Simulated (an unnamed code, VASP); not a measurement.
# Two plane-wave programs on LaB6

```
La B
1.0
     4.13206    0.00000    0.00000
     0.00000    4.13206    0.00000
     0.00000    0.00000    4.13206
La B
1 6
Direct
  0.00000 0.00000 0.00000
  0.50000 0.50000 0.20210
  0.50000 0.50000 0.79790
  0.20210 0.50000 0.50000
  0.79790 0.50000 0.50000
  0.50000 0.20210 0.50000
  0.50000 0.79790 0.50000
```

Alike in both runs: task single point; functional PBE; k mesh 8 × 8 × 8; no spin polarisation.

```csv
,VASP,unnamed code
version,VASP 6.6.1,unnamed code
potentials or method,"VASP PAW PBE potentials, release 64 (La, B)",PAW plane waves
plane-wave cutoff (eV),520,420
occupations,"fermi-dirac, width 0.1 eV",fermi-dirac
valence electrons in the cell,29,29
```

```tsv
	VASP	unnamed code	unnamed code less VASP
pressure (GPa)	3.5	3.6	+0.08
rms of the force components (eV/Å)	0.370	0.358	-0.0119
```

Atom by atom the forces differ by 0.012 eV/Å (rms over components).

Neither program's run includes spin-orbit coupling.
